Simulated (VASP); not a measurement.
Ga3Sb2As (an interface model): single point with PBEsol

Ga3Sb2As (an interface model):

```
Ga As Sb
1.0
     2.83000    2.83000    0.00000
    -2.83000    2.83000    0.00000
     0.00000    0.00000   18.66908
Ga As Sb
6 2 4
Direct
  0.00000 0.00000 0.00092
  0.00000 0.00000 0.30393
  0.00000 0.00000 0.65242
  0.50000 0.50000 0.15242
  0.50000 0.50000 0.47825
  0.50000 0.50000 0.82659
  0.50000 0.00000 0.07656
  0.00000 0.50000 0.22828
  0.50000 0.00000 0.39140
  0.50000 0.00000 0.73948
  0.00000 0.50000 0.56537
  0.00000 0.50000 0.91344
```

```json
{
  "Program": "VASP 6.6.1",
  "Task": "single point",
  "Functional": "PBEsol",
  "Potentials or basis": "VASP PAW PBE potentials, release 64 (Ga_d, As, Sb)",
  "Cutoff": "400 eV",
  "k mesh": "6 × 6 × 1",
  "Occupations": "fermi-dirac, width 0.05 eV",
  "Spin": "no spin polarisation",
  "Dipole correction": "no",
  "Further INCAR settings": "ALGO = Normal; EDIFF = 1e-06; NBANDS = 66"
}
```

```yaml
Pressure: 4.0 GPa
Largest_force: 0.011 eV/Å
Band_gap_on_the_k_mesh: 0.03 eV
```

Forces in eV/Å, atoms in the order of the input:
```
Ga   0.000  0.000  0.011
Ga   0.000  0.000 -0.011
Ga   0.000  0.000  0.000
Ga   0.000  0.000  0.000
Ga   0.000  0.000 -0.005
Ga   0.000  0.000  0.005
As   0.000  0.000 -0.008
As   0.000  0.000  0.008
Sb   0.000  0.000  0.007
Sb   0.000  0.000 -0.003
Sb   0.000  0.000  0.003
Sb   0.000  0.000 -0.007
```

Stress tensor (GPa, compression positive):
```
5.93 0.00 0.00
0.00 5.93 0.00
0.00 0.00 0.06
```

Levels at points of the mesh, in eV from the valence-band top:
| k point | band 51 | band 52 | band 53 | band 54 | band 55 | band 56 | band 57 | band 58 |
| --- | --- | --- | --- | --- | --- | --- | --- | --- |
| (0.00, 0.00, 0.00) | -0.95 | -0.82 | 0.00 | 0.00 | 0.03 | 0.90 | 0.94 | 1.39 |
| (0.50, 0.00, 0.00) | -0.83 | -0.83 | -0.81 | -0.80 | 0.66 | 0.76 | 0.90 | 0.98 |
| (0.50, 0.50, 0.00) | -3.40 | -3.40 | -3.28 | -3.28 | 0.37 | 0.38 | 0.55 | 0.55 |

Wall time 3.1 min on 1 thread of Oxide Virtual Turin-like Processor, on a shared host, peak memory 0.33 GiB.

Caveat: the smearing spreads over this small gap; semilocal functionals underestimate gaps, and a narrow one can read as zero; the PAW data sets were made with another functional, which shifts forces and pressure a little; spin-orbit coupling is left out, which moves the levels of the heavy elements.
